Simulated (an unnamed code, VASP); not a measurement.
Co in VASP and in the unnamed code

Contents of INCAR:

```
SYSTEM = Co
  PREC = Accurate
  ENCUT = 520
  EDIFF = 1E-6
  ISMEAR = 0
  SIGMA = 0.05
  LREAL = .FALSE.
  LASPH = .TRUE.
  NELM = 150
  ALGO = Normal
  ISIF = 2
  LWAVE = .FALSE.
  LCHARG = .FALSE.
  ISPIN = 2
  MAGMOM = 1.5 1.5 1.5 1.5
  LORBIT = 11
  LMAXMIX = 4
  GGA = PE
  NBANDS = 30
  KPAR = 4
```

Contents of KPOINTS:

```
Automatic mesh
0
G
  16 16 16
  0 0 0
```

File POSCAR:

```
Co
1.0
   -1.2468565838      2.1596189528      4.0300901878
    1.2468565838     -2.1596189528      4.0300901878
    1.2468565838      2.1596189528     -4.0300901878
Co
4
Direct
    0.4583333333      0.1250000000      0.3333333333
    0.5416666667      0.8750000000      0.6666666667
    0.9583333333      0.6250000000      0.3333333333
    1.0416666667      1.3750000000      0.6666666667
```

Input for the unnamed code:

```yaml
crystal:
  lattice:
    - [-1.2468565838, 2.1596189528, 4.0300901878]
    - [1.2468565838, -2.1596189528, 4.0300901878]
    - [1.2468565838, 2.1596189528, -4.0300901878]
  atoms:
    - { symbol: Co, position: [0.4583333333, 0.125, 0.3333333333], spin: 1.5 }
    - { symbol: Co, position: [0.5416666667, 0.875, 0.6666666667], spin: 1.5 }
    - { symbol: Co, position: [0.9583333333, 0.625, 0.3333333333], spin: 1.5 }
    - { symbol: Co, position: [1.0416666667, 1.375, 0.6666666667], spin: 1.5 }
basis:
  ecutwfc: 420
  ecutrho_ratio: 4
kpoints:
  mp_grid: { grid: [16, 16, 16] }
hamiltonian:
  xc: pbe
scf:
  occupations: { method: gaussian, width: 0.05 }
  lower_state_search: "off"
output:
  forces: true
  stress: true
  eigenvalues: true
  populations: true
magnetization:
  spin_polarized: true
```

Alike in both runs: task single point; functional PBE; k mesh 16 × 16 × 16; occupations gaussian, width 0.05 eV; collinear spin.

```csv
,VASP,unnamed code
version,VASP 6.6.1,unnamed code
potentials or method,"VASP PAW PBE potentials, release 64 (Co)","scalar-relativistic, plane waves, PAW"
plane-wave cutoff (eV),520,420
valence electrons in the cell,36,68
```

|  | VASP | unnamed code | unnamed code less VASP |
| --- | --- | --- | --- |
| gap on the k mesh at the Fermi level (eV) | none | none | - |
| pressure (GPa) | -0.9 | -0.2 | +0.69 |
| traceless stress, the component that is largest in VASP (GPa) | -0.27 | -0.29 | -0.026 |
| net moment per atom (μB) | 1.59 | 1.60 | +0.006 |
| size of the moment on the site where the two differ most (μB) | 1.61 | 1.67 | +0.063 |

Site moments also hang on the region over which each program counts them. A gap of «none» marks a metal or a gap that the smearing closes. The functional is the same, so the differences come from potentials, cutoffs and numerics. VASP's potentials hold 36 valence electrons a cell and the unnamed code's 68, so a difference there can come from the potentials and not from the codes.

Cost of the runs:

|  | VASP | unnamed code |
| --- | --- | --- |
| wall time | not given | 6.5 min |
| run on | 4 cores (one MPI rank each) | 1 thread |
| processor | Intel Xeon 6975P-C (Granite Rapids) | Arm Neoverse N1 |
| launch command | `mpirun -np 4 vasp_std > vasp.out` | `dft run input.yaml --threads 1 --pin off --max-ram 2560MiB --backend cpu --events-out ev --progress --plain --runs-dir out` |

Each time is that of a single run on a shared host, so it is rough. A time includes anything else that the run computed. The unnamed code was a development build.
